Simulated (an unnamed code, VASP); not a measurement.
# ZnAs3 in VASP and in the unnamed code

Contents of INCAR:

```
PREC = Accurate ; ENCUT = 520
EDIFF = 1E-6 ; ISMEAR = 1
SIGMA = 0.0137 ; LREAL = Auto
LASPH = True ; NELM = 80
ALGO = Normal ; ISIF = 2
LWAVE = False ; LCHARG = False
GGA = PE ; NBANDS = 68
```

Contents of KPOINTS:

```
regular mesh
0
Gamma
  5 5 5
```

File POSCAR:

```
ZnAs3
1.0
    0.0000000000      5.7780960000      0.0000000000
    8.6128290000     -2.8890480000      0.0000000000
    0.0000000000      0.0000000000     -5.7874070000
As Zn
12 4
Direct
    0.1190000000      0.2380000000      0.0000000000
    0.3810000000      0.7620000000      0.5000000000
    0.8810000000      0.7620000000      0.0000000000
    0.6190000000      0.2380000000      0.5000000000
    0.5000000000      0.5000000000      0.7500000000
    0.0000000000      0.5000000000      0.2500000000
    0.5000000000      0.5000000000      0.2500000000
    0.0000000000      0.5000000000      0.7500000000
    0.1900000000      0.0000000000      0.6900000000
    0.3100000000      0.0000000000      0.1900000000
    0.8100000000      0.0000000000      0.3100000000
    0.6900000000      0.0000000000      0.8100000000
    0.3670000000      0.7340000000      0.0000000000
    0.1330000000      0.2660000000      0.5000000000
    0.6330000000      0.2660000000      0.0000000000
    0.8670000000      0.7340000000      0.5000000000
```

Input for the unnamed code:

```yaml
crystal:
  lattice:
    - [0.0, 5.778096, 0.0]
    - [8.612829, -2.889048, 0.0]
    - [0.0, 0.0, -5.787407]
  atoms:
    - { symbol: As, position: [0.119, 0.238, 0.0] }
    - { symbol: As, position: [0.381, 0.762, 0.5] }
    - { symbol: As, position: [0.881, 0.762, 0.0] }
    - { symbol: As, position: [0.619, 0.238, 0.5] }
    - { symbol: Zn, position: [0.367, 0.734, 0.0] }
    - { symbol: Zn, position: [0.133, 0.266, 0.5] }
    - { symbol: Zn, position: [0.633, 0.266, 0.0] }
    - { symbol: Zn, position: [0.867, 0.734, 0.5] }
    - { symbol: As, position: [0.5, 0.5, 0.75] }
    - { symbol: As, position: [0.0, 0.5, 0.25] }
    - { symbol: As, position: [0.5, 0.5, 0.25] }
    - { symbol: As, position: [0.0, 0.5, 0.75] }
    - { symbol: As, position: [0.19, 0.0, 0.69] }
    - { symbol: As, position: [0.31, 0.0, 0.19] }
    - { symbol: As, position: [0.81, 0.0, 0.31] }
    - { symbol: As, position: [0.69, 0.0, 0.81] }
  symmetry: { tolerance: 0.0003 }
kpoints:
  mp_grid: { grid: [5, 5, 5], shift: [0, 0, 0] }
magnetization:
  spin_polarized: false
scf:
  occupations: { method: methfessel_paxton, width: 0.0137 }
  lower_state_search: "off"
  max_iter: 200
hamiltonian:
  pseudopotentials: { kind: paw }
  xc: pbe
basis:
  ecutwfc: 420
  fft_grid_basis: typed
output:
  forces: true
  stress: true
  eigenvalues: true
  bader: true
  populations: true
  elf: true
  write_potential: true
  volumetric_format: npy
  dos:
    e_range: [-12, 8]
    de: 0.05
    projected: { site_lists: { As: [As], Zn: [Zn] } }
checkpoint:
  read: saved_state
```

Alike in both runs: task single point; functional PBE; k mesh 5 × 5 × 5; occupations methfessel-paxton of order 1, width 0.0137 eV; no spin polarisation.

```csv
,VASP,unnamed code
version,VASP 6.6.1,unnamed code
potentials or method,"VASP PAW PBE potentials, release 64 (As, Zn)",PAW plane waves
plane-wave cutoff (eV),520,420
valence electrons in the cell,108,228
```

VASP gave:

```
pressure (GPa)                     : 3.7
rms of the force components (eV/Å) : 0.128
```

**Question.** What did the unnamed code give for the same quantities?

**Answer.** Pressure (GPa): 3.5; rms of the force components (eV/Å): 0.128.

With one functional, cell and mesh, what is left measures potentials, basis and numerics. VASP's potentials hold 108 valence electrons a cell and the unnamed code's 228, so a difference there can come from the potentials and not from the codes.
